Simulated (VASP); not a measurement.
## Si8O: single point with PBE+D3(BJ)

The system is Si8O, a slab with vacuum.

```
CELL_PARAMETERS angstrom
3.81552 0.00000 0.00000
0.00000 6.31294 0.00000
0.00000 0.00000 21.23187
ATOMIC_POSITIONS crystal
Si 0.00000 0.93690 0.18840
Si 0.00000 0.56310 0.18840
Si 0.50000 0.43690 0.24027
Si 0.50000 0.06310 0.24027
Si 0.50000 0.93327 0.34466
Si 0.50000 0.56673 0.34466
Si 0.00000 0.42663 0.38771
Si 0.00000 0.07337 0.38771
O 0.16667 0.42663 0.49133
```

```yaml
Program: VASP 6.6.1
Task: single point
Functional: PBE
Dispersion: D3(BJ)
Potentials_or_basis: VASP PAW PBE potentials, release 64 (Si, O)
Cutoff: 520 eV
k_mesh: 7 × 4 × 1
Occupations: gaussian, width 0.05 eV
Spin: collinear spin, ferromagnetic start
Starting_moments: "[0.0, 0.0, 0.0, 0.0, 0.0, 0.0, 0.0, 0.0, 2.0] μB"
Dipole_correction: yes
Further_INCAR_settings: ALGO = Normal; EDIFF = 1e-06; NBANDS = 33
```

* Largest force: 3.201 eV/Å
* Net moment: -0.78 μB per cell
* Site moments: Si +0.01, -0.01, +0.00, -0.00, +0.03, +0.05 (each value once); O -0.80 μB
* Valence electrons inside the program's atomic spheres: Si 1.64, 1.67, 1.71, 1.72, 1.63, 1.69 (each value once); O 4.66
* Dispersion energy per atom: -0.236 eV

Forces in eV/Å, atoms in the order of the input:
```
Si   0.011 -0.695  0.514
Si   0.007  0.677  0.547
Si   0.065  0.021 -0.524
Si  -0.005  0.057 -0.657
Si  -0.013 -0.125  0.127
Si  -0.061  0.218 -0.227
Si   0.845  0.465  3.052
Si   0.021 -0.560  0.079
O   -0.871 -0.057 -2.912
```

Levels at points of the mesh, in eV from the Fermi level:
Spin up:
```csv
k point,band 15,band 16,band 17,band 18,band 19,band 20,band 21,band 22,band 23,band 24
"(0.00, 0.00, 0.00)",-1.04,-0.72,-0.23,-0.07,0.27,0.53,0.88,1.44,1.79,2.65
"(0.00, 0.50, 0.00)",-1.08,-1.08,-1.01,-0.39,-0.06,0.40,1.03,1.60,1.96,2.28
```
Spin down:
| k point | band 16 | band 17 | band 18 | band 19 | band 20 | band 21 | band 22 | band 23 |
| --- | --- | --- | --- | --- | --- | --- | --- | --- |
| (0.00, 0.00, 0.00) | -0.99 | -0.98 | -0.52 | -0.07 | 0.34 | 0.81 | 1.46 | 1.80 |
| (0.00, 0.50, 0.00) | -1.27 | -1.02 | -0.99 | -0.81 | -0.26 | 1.00 | 1.56 | 2.03 |

Wall time 25 min on 1 thread of Intel(R) Xeon(R) Platinum 8488C (Sapphire Rapids), with other jobs on the host, peak memory 0.87 GiB.
